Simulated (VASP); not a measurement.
Input of a VASP 6.6.1 run:

The input INCAR:

```
SYSTEM = MnAgC6N6
PREC = Accurate
ENCUT = 700
EDIFF = 1E-6
ISMEAR = 0
SIGMA = 0.1
LREAL = .FALSE.
LASPH = .TRUE.
NELM = 200
ALGO = Normal
ISIF = 2
LWAVE = .FALSE.
LCHARG = .FALSE.
ISPIN = 2
MAGMOM = 4 0 0 0 0 0 0 0 0 0 0 0 0 0
LORBIT = 11
LMAXMIX = 4
GGA = PE
NBANDS = 61
GGA_COMPAT = .FALSE.
```

Contents of KPOINTS:

```
Automatic mesh
0
G
  4 4 4
  0 0 0
```

Contents of POSCAR:

```
MnAgC6N6
1.0
    0.0000000000      5.2280000000      5.2280000000
    5.2280000000      0.0000000000      5.2280000000
    5.2280000000      5.2280000000      0.0000000000
Mn Ag C N
1 1 6 6
Direct
    0.0000000000      0.0000000000      0.0000000000
    0.5000000000      0.5000000000      0.5000000000
    0.8146518700      0.1853481300      0.1853481300
    0.1853481300      0.8146518700      0.1853481300
    0.1853481300      0.1853481300      0.8146518700
    0.1853481300      0.8146518700      0.8146518700
    0.8146518700      0.1853481300      0.8146518700
    0.8146518700      0.8146518700      0.1853481300
    0.7027544000      0.2972456000      0.2972456000
    0.2972456000      0.7027544000      0.2972456000
    0.2972456000      0.2972456000      0.7027544000
    0.2972456000      0.7027544000      0.7027544000
    0.7027544000      0.2972456000      0.7027544000
    0.7027544000      0.7027544000      0.2972456000
```

Potentials or basis: VASP PAW PBE potentials, release 64 (Mn_sv, Ag_sv_GW, C, N).

Command:

```bash
$ cat potpaw_PBE.64/Mn_sv/POTCAR potpaw_PBE.64/Ag_sv_GW/POTCAR potpaw_PBE.64/C/POTCAR potpaw_PBE.64/N/POTCAR > POTCAR
$ mpirun -np 1 vasp_std > vasp.out
```

Estimate the largest force.

0.910 eV/Å.

Estimate the net moment.

4.00 μB per cell.

Estimate the site moments.

Mn +2.04; Ag +0.80; C -0.03; N +0.17 μB.

Forces on the atoms (eV/Å):
```
Mn   0.000  0.000  0.000
Ag   0.000  0.000  0.000
C    0.373  0.000  0.000
C    0.000  0.373  0.000
C    0.000  0.000  0.373
C   -0.373  0.000  0.000
C    0.000 -0.373  0.000
C    0.000  0.000 -0.373
N   -0.910  0.000  0.000
N    0.000 -0.910  0.000
N    0.000  0.000 -0.910
N    0.910  0.000  0.000
N    0.000  0.910  0.000
N    0.000  0.000  0.910
```

Caveat: a cell with one magnetic atom can't hold antiferromagnetic order, which such compounds often take.

Run time: the PBE single point behind this (14 atoms in its input) needed 18 min of wall time on one MPI rank of Intel Xeon Platinum 8488C (Sapphire Rapids). The host was shared, so the time is rough.
